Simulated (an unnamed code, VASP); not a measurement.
## MoSeS in VASP and in the unnamed code

```xyz
3
Lattice="3.2249 0.0000 0.0000 -1.6125 2.7929 0.0000 0.0000 0.0000 24.5200" Properties=species:S:1:pos:R:3 pbc="T T T"
Se    0.0000    0.0000   13.5682
Mo    0.0000    1.8619   15.2440
S     0.0000    0.0000   16.7592
```

Alike in both runs: task single point; functional PBEsol; dispersion D3(BJ); k mesh 12 × 12 × 1; occupations gaussian, width 0.04 eV; no spin polarisation.

|  | VASP | unnamed code |
| --- | --- | --- |
| version | VASP 6.6.1 | unnamed code |
| potentials or method | VASP PAW PBE potentials, release 64 (Se, Mo_sv, S), cutoff 400 eV | scalar-relativistic, plane waves, PAW |
| valence electrons in the cell | 26 | 36 |

|  | VASP | unnamed code | unnamed code less VASP |
| --- | --- | --- | --- |
| gap on the k mesh at the Fermi level (eV) | 1.59 | 1.59 | -0.007 |
| least direct gap on the mesh (eV) | 1.61 | 1.61 | -0.002 |
| rms of the force components (eV/Å) | 0.098 | 0.075 | -0.0225 |

VASP's potentials were made for PBE, not for PBEsol, and the unnamed code warns of the same on its side. Atom by atom the forces differ by 0.023 eV/Å (rms over components). VASP's potentials hold 26 valence electrons a cell and the unnamed code's 36, so a difference there can come from the potentials and not from the codes. The unnamed code's warnings: xc potential rough in thin density.

How long it took:

|  | VASP | unnamed code |
| --- | --- | --- |
| wall time | not given | 9.2 s |
| run on | 1 core | 2 threads |
| processor | AMD EPYC 7R13 | Intel Xeon Platinum 8259CL (Skylake/Cascade Lake) |
| launch command | `mpirun -np 1 vasp_std > vasp.out` | `dft run input.yaml --threads 2 --pin off --max-ram 5120MiB --backend cpu --events-out ev --progress --plain --runs-dir out` |

Each run was timed once on a host shared with other jobs, which can slow it. A time includes anything else that the run computed. The unnamed code was a development build. These times show the scale of the cost.
